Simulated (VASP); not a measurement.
Runs of VASP 6.6.1 on SrO. The structure is that of space group Fm-3m (No. 225), or close to it. The cells are those of the table. 

```csv
cell,gap on the mesh (eV),pressure (GPa)
"a = 3.712 Å, angles 60.0°, 2 atoms",3.38,(c)
"a = 3.605 Å, angles 60.0°, 2 atoms",(b),6.0
"a = 3.641 Å, angles 60.0°, 2 atoms",3.36,2.8
"a = 3.677 Å, angles 60.0°, 2 atoms",3.38,(a)
"a = 3.568 Å, angles 60.0°, 2 atoms",3.32,9.7
```

Alike in all rows: task single point; level PBE; potentials or basis VASP PAW PBE potentials, release 64 (Sr_sv, O); no spin polarisation; k mesh 7 × 7 × 7; cutoff (eV) 600; smearing gaussian 0.01 eV.

Fill in the values left out.

(a) 0.2; (b) 3.35; (c) -2.1.

Caveats: an odd mesh through Γ misses points on the zone boundary, where band edges can lie; the cell stands under pressure (at least some runs).

A k mesh can miss the band edges, and the runs leave out spin-orbit coupling on Sr.

Timing: 5 timed runs behind this (PBE single point; inputs of 2 atoms) took 11 to 40 s of wall time each (median 17 s), on one MPI rank of Intel Xeon 8481C. Launch command: `mpirun -np 1 vasp_std > vasp.out`. The hosts were shared with other jobs.
